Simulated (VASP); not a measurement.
**TiSi2: single point with PBEsol**

TiSi2:

```
Ti Si
1.0
     3.56981    0.00000    0.00000
     0.00000   13.54847    0.00000
     0.00000    0.00000    3.34228
Ti Si
4 8
Direct
  0.50000 0.60263 0.75000
  0.00000 0.89737 0.25000
  0.00000 0.10263 0.75000
  0.50000 0.39737 0.25000
  0.50000 0.93888 0.75000
  0.00000 0.56112 0.25000
  0.00000 0.74880 0.75000
  0.50000 0.75120 0.25000
  0.00000 0.43888 0.75000
  0.50000 0.06112 0.25000
  0.50000 0.24880 0.75000
  0.00000 0.25120 0.25000
```

This cell differs from its parent crystal: uniaxial strain along c: -6.0 %.

```json
{
  "Program": "VASP 6.6.1",
  "Task": "single point",
  "Functional": "PBEsol",
  "Potentials or basis": "VASP PAW PBE potentials, release 64 (Ti_sv, Si)",
  "Cutoff": "520 eV",
  "k mesh": "10 × 4 × 10",
  "Occupations": "gaussian, width 0.1 eV",
  "Spin": "no spin polarisation"
}
```

| Quantity | Value |
| --- | --- |
| Pressure | 7.1 GPa |
| Largest force | 0.107 eV/Å |
| Band gap on the k mesh | zero (bands 40 and 41 overlap by 0.71 eV) |

Forces on the atoms (eV/Å):
```
Ti   0.000  0.107  0.000
Ti   0.000 -0.107  0.000
Ti   0.000  0.107  0.000
Ti   0.000 -0.107  0.000
Si   0.000 -0.037  0.000
Si   0.000  0.037  0.000
Si   0.000 -0.066  0.000
Si   0.000  0.066  0.000
Si   0.000 -0.037  0.000
Si   0.000  0.037  0.000
Si   0.000 -0.066  0.000
Si   0.000  0.066  0.000
```

Stress tensor (GPa, compression positive):
```
 2.98  0.00  0.00
 0.00 -0.36  0.00
 0.00  0.00 18.66
```

Levels at points of the mesh, in eV from the Fermi level:
| k point | band 38 | band 39 | band 40 | band 41 | band 42 | band 43 |
| --- | --- | --- | --- | --- | --- | --- |
| (0.00, 0.00, 0.00) | -1.29 | 0.44 | 0.48 | 0.51 | 0.52 | 0.84 |
| (0.50, 0.00, 0.00) | -0.84 | -0.56 | -0.56 | 0.21 | 0.21 | 1.27 |
| (0.00, 0.50, 0.00) | -1.53 | 0.47 | 0.47 | 0.70 | 0.70 | 0.84 |
| (0.50, 0.50, 0.00) | -0.71 | -0.28 | -0.28 | -0.11 | -0.11 | 1.29 |
| (0.00, 0.00, 0.50) | -1.15 | -0.38 | -0.38 | 0.28 | 0.28 | 0.75 |
| (0.50, 0.00, 0.50) | -2.52 | -2.52 | -2.52 | 1.57 | 1.57 | 1.57 |
| (0.00, 0.50, 0.50) | -0.80 | -0.80 | -0.80 | 0.44 | 0.44 | 0.44 |
| (0.50, 0.50, 0.50) | -2.65 | -2.65 | -2.65 | 1.59 | 1.59 | 1.59 |

Run time: 31 min on 1 thread of Intel Xeon 8259CL, on a shared host, peak memory 0.72 GiB.

Caveat: the cell differs from its parent crystal (uniaxial strain along c: -6.0 %); the stress differs along the axes, from -0 to 19 GPa; the PAW data sets were made with another functional, which shifts forces and pressure a little.
